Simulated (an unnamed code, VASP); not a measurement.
# Two plane-wave programs on HfO2

Contents of INCAR:

```
SYSTEM = HfO2
  ALGO = Normal
  EDIFF = 1E-6
  EDIFFG = -0.004
  ENCUT = 520
  GGA = PS
  IBRION = 2
  ISIF = 2
  ISMEAR = 0
  LASPH = .True.
  LCHARG = .False.
  LREAL = .False.
  LWAVE = .False.
  NELM = 80
  NSW = 100
  PREC = Accurate
  SIGMA = 0.01
```

Contents of KPOINTS:

```
k-points
0
Gamma
  4 4 4
  0 0 0
```

The input POSCAR:

```
HfO2
1.0
    5.1550308707      0.0638620462      0.0638620462
    0.0638620462      5.1550308707      0.0638620462
    0.0638620462      0.0638620462      5.1550308707
Hf O
4 8
Direct
    0.0186011175      0.0186011175      0.0186011175
    0.9465303079      0.4772398885      0.4772398885
    0.4772398885      0.9465303079      0.4772398885
    0.4772398885      0.4772398885      0.9465303079
    0.2465366412      0.2465366412      0.2465366412
    0.2971190329      0.2971190329      0.8463655871
    0.2971190329      0.8463655871      0.2971190329
    0.2073402141      0.7616373306      0.7616373306
    0.8463655871      0.2971190329      0.2971190329
    0.7616373306      0.2073402141      0.7616373306
    0.7616373306      0.7616373306      0.2073402141
    0.7355643538      0.7355643538      0.7355643538
```

Input for the unnamed code:

```yaml
crystal:
  lattice:
    - [5.1550308707, 0.0638620462, 0.0638620462]
    - [0.0638620462, 5.1550308707, 0.0638620462]
    - [0.0638620462, 0.0638620462, 5.1550308707]
  atoms:
    - { symbol: Hf, position: [0.0186011175, 0.0186011175, 0.0186011175] }
    - { symbol: Hf, position: [0.9465303079, 0.4772398885, 0.4772398885] }
    - { symbol: Hf, position: [0.4772398885, 0.9465303079, 0.4772398885] }
    - { symbol: Hf, position: [0.4772398885, 0.4772398885, 0.9465303079] }
    - { symbol: O, position: [0.2465366412, 0.2465366412, 0.2465366412] }
    - { symbol: O, position: [0.2971190329, 0.2971190329, 0.8463655871] }
    - { symbol: O, position: [0.2971190329, 0.8463655871, 0.2971190329] }
    - { symbol: O, position: [0.2073402141, 0.7616373306, 0.7616373306] }
    - { symbol: O, position: [0.8463655871, 0.2971190329, 0.2971190329] }
    - { symbol: O, position: [0.7616373306, 0.2073402141, 0.7616373306] }
    - { symbol: O, position: [0.7616373306, 0.7616373306, 0.2073402141] }
    - { symbol: O, position: [0.7355643538, 0.7355643538, 0.7355643538] }
scf:
  occupations: { method: fixed }
output:
  forces: true
  stress: true
  eigenvalues: true
  polarization: {}
  write_density: true
  write_potential: true
  elf: true
  volumetric_format: npy
hamiltonian:
  xc: pbesol
basis:
  ecutwfc: 560
kpoints:
  mp_grid: { grid: [4, 4, 4] }
relax:
  f_tol: 0.004
  max_steps: 120
```

Alike in both runs: task relaxation of the atoms; functional PBEsol; k mesh 4 × 4 × 4; no spin polarisation.

```csv
,VASP,unnamed code
version,VASP 6.6.1,unnamed code
potentials or method,"VASP PAW PBE potentials, release 64 (Hf_pv, O)","scalar-relativistic, plane waves, PAW"
plane-wave cutoff (eV),520,560
occupations,"gaussian, width 0.01 eV",fixed
valence electrons in the cell,88,152
```

VASP gave:

| Item | Value |
| --- | --- |
| gap on the k mesh at the Fermi level, each at its own relaxed structure (eV) | 4.14 |

Problem. Estimate the unnamed code's values.

Solution. gap on the k mesh at the Fermi level, each at its own relaxed structure (eV): 4.16.

VASP's potentials were made for PBE, not for PBEsol. VASP's potentials hold 88 valence electrons a cell and the unnamed code's 152, so a difference there can come from the potentials and not from the codes. The unnamed code's warnings: stress scf threshold loose.

Spin-orbit coupling is off throughout.

Run times:

|  | unnamed code | VASP |
| --- | --- | --- |
| wall time | 201 s | not given |
| run on | 4 threads | 1 core |
| processor | Arm Neoverse N1 | Intel Xeon Platinum 8259CL (Skylake/Cascade Lake) |
| launch command | `dft run input.yaml --threads 4 --pin off --max-ram 8192MiB --backend cpu --events-out ev --progress --plain --runs-dir out` | `mpirun -np 1 vasp_std > vasp.out` |

Each time is that of a single run on a shared host, so it is rough. The unnamed code's time covers its whole relaxation, of 10 steps. The unnamed code was a development build.
